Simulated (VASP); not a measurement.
Input of a VASP 6.6.1 run:

File INCAR:

```
ALGO = Normal ; EDIFF = 1E-6
ENCUT = 500 ; GGA = PE
GGA_COMPAT = F ; ISIF = 2
ISMEAR = -1 ; ISPIN = 2
LASPH = T ; LCHARG = F
LMAXMIX = 6 ; LORBIT = 11
LREAL = F ; LWAVE = F
MAGMOM = 1 1 ; NBANDS = 22
NELM = 200 ; PREC = Accurate
SIGMA = 0.05
```

File KPOINTS:

```
k-points
0
Gamma
  11 11 6
```

The input POSCAR:

```
La
1.0
    3.9245039355      0.0000000000      0.0000000000
   -1.9622519677      3.3987201054      0.0000000000
    0.0000000000      0.0000000000      6.3309708505
La
2
Direct
    0.3333333333      0.6666666667      0.2500000000
    0.6666666667      0.3333333333      0.7500000000
```

Potentials or basis: VASP PAW PBE potentials, release 64 (La).

Launch:

```bash
$ cat potpaw_PBE.64/La/POTCAR > POTCAR
$ mpirun -np 1 vasp_std > vasp.out
```

Q: Predict the pressure.

A: -2.5 GPa.

Q: Estimate the net moment.

A: 0.00 μB per cell.

Q: Estimate the band gap on the k mesh.

A: Zero (filled and empty bands overlap).

Stress tensor (GPa, compression positive):
```
-2.40  0.00  0.00
 0.00 -2.40  0.00
 0.00  0.00 -2.73
```

Caveat: spin-orbit coupling is left out, which moves the levels of the heavy elements.

Run time: the PBE single point behind this (2 atoms in its input) needed 8.2 min on one MPI rank of Intel Xeon 6975P-C (Granite Rapids). The host was shared with other jobs.
